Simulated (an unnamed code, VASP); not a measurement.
PtSeO: VASP beside the unnamed code

```
CELL_PARAMETERS angstrom
3.90647 0.00000 0.00000
-1.95324 3.38310 0.00000
0.00000 0.00000 29.70598
ATOMIC_POSITIONS crystal
Pt 0.33333 0.66667 0.30178
O 0.66667 0.33333 0.33403
Se 0.66667 0.33333 0.27310
```

Alike in both runs: task single point; functional PBE; k mesh 12 × 12 × 1; no spin polarisation.

```csv
,VASP,unnamed code
version,VASP 6.6.1,unnamed code
potentials or method,"VASP PAW PBE potentials, release 64 (Pt, O, Se)","plane waves, PAW"
plane-wave cutoff (eV),520,420
occupations,"gaussian, width 0.01 eV",fixed
valence electrons in the cell,22,40
```

|  | VASP | unnamed code | unnamed code less VASP |
| --- | --- | --- | --- |
| gap on the k mesh at the Fermi level (eV) | 1.31 | 1.31 | +0.003 |
| rms of the force components (eV/Å) | 0.337 | 0.264 | -0.0723 |

Atom by atom the forces differ by 0.073 eV/Å (rms over components). VASP's potentials hold 22 valence electrons a cell and the unnamed code's 40, so a difference there can come from the potentials and not from the codes.

Neither program's run includes spin-orbit coupling.

Cost of the runs:

- unnamed code: 11 s of wall time on 2 threads of an Arm Neoverse V2, started by `dft run input.yaml --threads 2 --pin off --max-ram 2764MiB --backend cpu --events-out ev --progress --plain --runs-dir out`.

Each time is that of a single run on a host shared with other jobs, which can slow it. A run may also have computed things that aren't shown. The unnamed code was a development build. These times show the scale of the cost.
